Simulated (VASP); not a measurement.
# PtS2 in VASP: single point with r2SCAN

Aim: the single point of PtS2 with r2SCAN.

All numbers are computed with VASP 6.6.1; they aren't measurements. Logs are shortened: lines on timing, memory, paths and dates and some standing lists are left out, and cuts for length are marked.

**1. The cell of the first run**

The cell holds a slab with vacuum, 3 atoms: a = 3.573 Å, b = 3.573 Å, c = 29.685 Å, α = 90.00°, β = 90.00°, γ = 120.00°.

**2. Single point, r2SCAN, non-collinear spin, zero start, spin-orbit coupling (strain +1.0%)**

File POSCAR:

```
PtS2
1.0
    3.5733832589      0.0000000000      0.0000000000
   -1.7866916295      3.0946406797      0.0000000000
    0.0000000000      0.0000000000     29.6849614792
Pt S
1 2
Direct
    0.0000000000      0.0000000000      0.3031838194
    0.3333333333      0.6666666667      0.3443052543
    0.6666666667      0.3333333333      0.2620623845
```

File INCAR.step1:

```
SYSTEM = PtS2
PREC = Accurate ; ENCUT = 520
ISMEAR = 0 ; SIGMA = 0.01
LREAL = .FALSE. ; LASPH = .TRUE.
NELM = 150 ; MAGMOM = 0 0 0 0 0 0 0 0 0
LSORBIT = .TRUE. ; GGA_COMPAT = .FALSE.
LMAXMIX = 4 ; LDIPOL = .TRUE.
IDIPOL = 3 ; DIPOL = 0.5 0.5 0.303
NBANDS = 35 ; GGA = PE
ALGO = Normal ; EDIFF = 1E-4
LWAVE = .TRUE. ; LCHARG = .FALSE.
```

File INCAR.step2:

```
SYSTEM = PtS2
PREC = Accurate ; ENCUT = 520
EDIFF = 1E-6 ; ISMEAR = 0
SIGMA = 0.01 ; LREAL = .FALSE.
LASPH = .TRUE. ; NELM = 150
ALGO = Normal ; ISIF = 2
LWAVE = .FALSE. ; LCHARG = .FALSE.
MAGMOM = 0 0 0 0 0 0 0 0 0 ; LORBIT = 11
LSORBIT = .TRUE. ; GGA_COMPAT = .FALSE.
LORBMOM = .TRUE. ; LMAXMIX = 4
LDIPOL = .TRUE. ; IDIPOL = 3
DIPOL = 0.5 0.5 0.303 ; METAGGA = R2SCAN
LMIXTAU = .TRUE. ; NBANDS = 35
ISTART = 1
```

File KPOINTS:

```
regular mesh
0
G
  12 12 1
  0 0 0
```

Potentials or basis: VASP PAW PBE potentials, release 64 (Pt, S).

The run is started by

```bash
$ cat potpaw_PBE.64/Pt/POTCAR potpaw_PBE.64/S/POTCAR > POTCAR
$ cp INCAR.step1 INCAR
$ mpirun -np 1 vasp_ncl > vasp.out
$ cp INCAR.step2 INCAR
$ mpirun -np 1 vasp_ncl > vasp.out
```

OUTCAR:

```text
SYSTEM = PtS2
   PREC = Accurate
   ENCUT = 520
   EDIFF = 1E-6
   ISMEAR = 0
   LREAL = .FALSE.
   LASPH = .TRUE.
   NELM = 150
   ISIF = 2
   LORBIT = 11
   LSORBIT = .TRUE.
   METAGGA = R2SCAN
   ISTART = 1

 ion  position               nearest neighbor table
   1  0.000  0.000  0.303-   2 2.40   3 2.40   3 2.40   2 2.40   3 2.40   2 2.40
   2  0.333  0.667  0.344-   1 2.40   1 2.40   1 2.40
   3  0.667  0.333  0.262-   1 2.40   1 2.40   1 2.40

  LATTYP: Found a hexagonal cell.
 ALAT       =     3.5733832589
 C/A-ratio  =     8.3072425566

  Lattice vectors:

 A1 = (   3.5733832589,   0.0000000000,   0.0000000000)
 A2 = (  -1.7866916295,   3.0946406797,   0.0000000000)
 A3 = (   0.0000000000,   0.0000000000,  29.6849614792)

Analysis of symmetry for initial positions (statically):
=====================================================================
 Subroutine PRICEL returns:
 Original cell was already a primitive cell.

 Routine SETGRP: Setting up the symmetry group for a
 hexagonal supercell.

 Subroutine GETGRP returns: Found 12 space group operations
 (whereof  6 operations were pure point group operations)
 out of a pool of 24 trial point group operations.

The static configuration has the point symmetry C_3v.
 The point group associated with its full space group is D_3d.

Analysis of symmetry for dynamics (positions and initial velocities):
=====================================================================
 Subroutine PRICEL returns:
 Original cell was already a primitive cell.

 Routine SETGRP: Setting up the symmetry group for a
 hexagonal supercell.

 Subroutine GETGRP returns: Found 12 space group operations
 (whereof  6 operations were pure point group operations)
 out of a pool of 24 trial point group operations.

The dynamic configuration has the point symmetry C_3v.
 The point group associated with its full space group is D_3d.

Analysis of structural, dynamic, and magnetic symmetry:
=====================================================================
 Subroutine PRICEL returns:
 Original cell was already a primitive cell.

 Routine SETGRP: Setting up the symmetry group for a
 hexagonal supercell.

 Subroutine GETGRP returns: Found 12 space group operations
 (whereof  6 operations were pure point group operations)
 out of a pool of 24 trial point group operations.

The overall configuration has the point symmetry C_3v.
 The point group associated with its full space group is D_3d.

 Subroutine INISYM returns: Found 12 space group operations
 (whereof  6 operations are pure point group operations),
 and found     1 'primitive' translations

----------------------------------------------------------------------------------------

                                     Primitive cell

  volume of cell :     328.2663

  direct lattice vectors                    reciprocal lattice vectors
     3.573383259  0.000000000  0.000000000     0.279846836  0.161569646  0.000000000
    -1.786691629  3.094640680  0.000000000     0.000000000  0.323139293  0.000000000
     0.000000000  0.000000000 29.684961479     0.000000000  0.000000000  0.033687091

  length of vectors
     3.573383259  3.573383259 29.684961479     0.323139293  0.323139293  0.033687091

  position of ions in fractional coordinates (direct lattice)
     0.000000000  0.000000000  0.303183819
     0.333333333  0.666666667  0.344305254
     0.666666667  0.333333333  0.262062384

  ion indices of the primitive-cell ions
   primitive index   ion index
                 1           1
                 2           2
                 3           3

----------------------------------------------------------------------------------------

 KPOINTS: regular mesh

Automatic generation of k-mesh.
 Grid dimensions read from file:
 generate k-points for:   12   12    1

 Generating k-lattice:

[... 99 lines left out ...]
 dipolmoment           0.000000      0.000000      0.000005 electrons x Angstroem

 Free energy of the ion-electron system (eV)
  ---------------------------------------------------
  ext. energy  EPLUGINS =         0.00000000
  ---------------------------------------------------
  free energy    TOTEN  =       -69.19129358 eV

  energy without entropy =      -69.19129358  energy(sigma->0) =      -69.19129358

 E-fermi :  -4.4248     XC(G=0):  -2.1852

 val. band max:       -4.5293048574   @ k =   0.1667   0.1667   0.0000
 cond. band min:      -2.5754552704   @ k =   0.2500  -0.0000   0.0000
 fundamental gap:      1.9538495871
 Fermi energy:        -4.4248028273

 k-point     1 :       0.0000    0.0000    0.0000
  band No.  band energies     occupation
      1     -19.1931      1.00000
      2     -19.1931      1.00000
      3     -16.8637      1.00000
      4     -16.8637      1.00000
      5     -10.6489      1.00000
      6     -10.6488      1.00000
[... 692 lines left out ...]
     33       5.5146      0.00000
     34       5.5365      0.00000
 [bands above 34 left out]

------------------------ aborting loop because EDIFF is reached ----------------------------------------

 vacuum level on the upper side and lower side of the slab       (xc-potential included)        -0.002        -0.003

  FORCE on cell =-STRESS in cart. coord.  units (eV):
  Direction    XX          YY          ZZ          XY          YZ          ZX
  --------------------------------------------------------------------------------------
  -------------------------------------------------------------------------------------
  Total       -0.7996112     -0.7996112      0.0464961      0.0000000      0.0000000      0.0000000
  in kB       -3.9026816     -3.9026816      0.2269348      0.0000000      0.0000000      0.0000000
  external PRESSURE =      -2.5261428 kB  Pullay stress =       0.0000000 kB

 VOLUME and BASIS-vectors are now :
 -----------------------------------------------------------------------------
  energy-cutoff  :      520.00
  volume of cell :      328.27
      direct lattice vectors                 reciprocal lattice vectors
     3.573383259  0.000000000  0.000000000     0.279846836  0.161569646  0.000000000
    -1.786691629  3.094640680  0.000000000     0.000000000  0.323139293  0.000000000
     0.000000000  0.000000000 29.684961479     0.000000000  0.000000000  0.033687091

 POSITION                                       TOTAL-FORCE (eV/Angst)
 -----------------------------------------------------------------------------------
      0.00000      0.00000      9.00000        -0.000000      0.000000      0.000000
     -0.00000      2.06309     10.22069        -0.000000      0.000000      0.029635
      1.78669      1.03155      7.77931         0.000000      0.000000     -0.029635
 -----------------------------------------------------------------------------------
    total drift:                               -0.000001      0.000001      0.000083

  FREE ENERGIE OF THE ION-ELECTRON SYSTEM (eV)
  ---------------------------------------------------
  free  energy   TOTEN  =       -69.1912935755 eV

  energy  without entropy=      -69.1912935755  energy(sigma->0) =      -69.19129358

 vacuum level on the upper side and lower side of the slab         2.045         2.044

 orbital moment (x)

 # of ion     p       d       tot
 ----------------------------------------
  1         0.000  -0.000  -0.000
  2         0.000   0.000   0.000
  3         0.000   0.000   0.000
 ----------------------------------------
            0.000  -0.000  -0.000

 orbital moment (y)

 # of ion     p       d       tot
 ----------------------------------------
  1         0.000   0.000   0.000
  2        -0.000   0.000  -0.000
  3        -0.000   0.000  -0.000
 ----------------------------------------
           -0.000   0.000   0.000

 orbital moment (z)

 # of ion     p       d       tot
 ----------------------------------------
  1         0.000   0.000   0.000
  2         0.000   0.000   0.000
  3         0.000   0.000   0.000
 ----------------------------------------
            0.000   0.000   0.000

 Spin-Orbit-Coupling matrix elements

 Ion:    1  E_soc:     -0.7459164
 l=   1
     0.0000000    -0.0320913    -0.0340383
    -0.0320913     0.0000000    -0.0320913
    -0.0340383    -0.0320913     0.0000000
 l=   2
     0.0000000    -0.0205975     0.0000000    -0.0205975    -0.0690016
    -0.0205975     0.0000000    -0.0490904    -0.0251651    -0.0205975
     0.0000000    -0.0490904     0.0000000    -0.0490904     0.0000000
    -0.0205975    -0.0251651    -0.0490904     0.0000000    -0.0205975
    -0.0690016    -0.0205975     0.0000000    -0.0205975     0.0000000
 l=   3
     0.0000000     0.0000000     0.0000000     0.0000000     0.0000000     0.0000000     0.0000000
     0.0000000     0.0000000     0.0000000     0.0000000     0.0000000     0.0000000     0.0000000
     0.0000000     0.0000000     0.0000000     0.0000000     0.0000000     0.0000000     0.0000000
     0.0000000     0.0000000     0.0000000     0.0000000     0.0000000     0.0000000     0.0000000
[... 29 lines left out ...]
 l=   2
     0.0000000     0.0000000     0.0000000     0.0000000     0.0000000
     0.0000000     0.0000000     0.0000000     0.0000000     0.0000000
     0.0000000     0.0000000     0.0000000     0.0000000     0.0000000
     0.0000000     0.0000000     0.0000000     0.0000000     0.0000000
     0.0000000     0.0000000     0.0000000     0.0000000     0.0000000
 l=   3
     0.0000000     0.0000000     0.0000000     0.0000000     0.0000000     0.0000000     0.0000000
     0.0000000     0.0000000     0.0000000     0.0000000     0.0000000     0.0000000     0.0000000
     0.0000000     0.0000000     0.0000000     0.0000000     0.0000000     0.0000000     0.0000000
     0.0000000     0.0000000     0.0000000     0.0000000     0.0000000     0.0000000     0.0000000
     0.0000000     0.0000000     0.0000000     0.0000000     0.0000000     0.0000000     0.0000000
     0.0000000     0.0000000     0.0000000     0.0000000     0.0000000     0.0000000     0.0000000
     0.0000000     0.0000000     0.0000000     0.0000000     0.0000000     0.0000000     0.0000000

 total charge

# of ion       s       p       d       tot
------------------------------------------
    1        0.684   0.783   7.921   9.387
    2        1.348   2.298   0.000   3.646
    3        1.348   2.298   0.000   3.646
--------------------------------------------------
tot          3.380   5.379   7.921  16.680

 magnetization (x)

# of ion       s       p       d       tot
------------------------------------------
    1        0.000   0.000   0.000   0.000
    2        0.000   0.000   0.000   0.000
    3        0.000  -0.000   0.000  -0.000
--------------------------------------------------
tot          0.000  -0.000   0.000  -0.000

 magnetization (y)

# of ion       s       p       d       tot
------------------------------------------
    1        0.000  -0.000   0.000   0.000
    2        0.000   0.000   0.000   0.000
    3        0.000   0.000   0.000   0.000
--------------------------------------------------
tot          0.000  -0.000   0.000   0.000

 magnetization (z)

# of ion       s       p       d       tot
------------------------------------------
    1        0.000   0.000   0.000   0.000
    2       -0.000   0.000   0.000  -0.000
    3       -0.000   0.000   0.000  -0.000
--------------------------------------------------
tot         -0.000   0.000   0.000  -0.000
```

It took 2 h on 1 thread of Oxide Virtual Turin-like, shared host; peak memory 1.5 GiB.

Results:

* Free energy: -69.1913 eV
* Largest force: 0.030 eV/Å
* Net moment: 0.00 μB per cell
* Valence electrons inside the program's atomic spheres: Pt 9.39; S 3.65

Forces on the atoms (eV/Å):
```
Pt   0.000  0.000  0.000
S    0.000  0.000  0.030
S    0.000  0.000 -0.030
```

Moments on the atoms (μB; x, y, z):
```
Pt  0.00 0.00 0.00
S   0.00 0.00 0.00
S   0.00 0.00 0.00
```

Caveat: the cell differs from its parent crystal (strain +1.0%); the PAW data sets were made with another functional, which shifts forces and pressure a little.
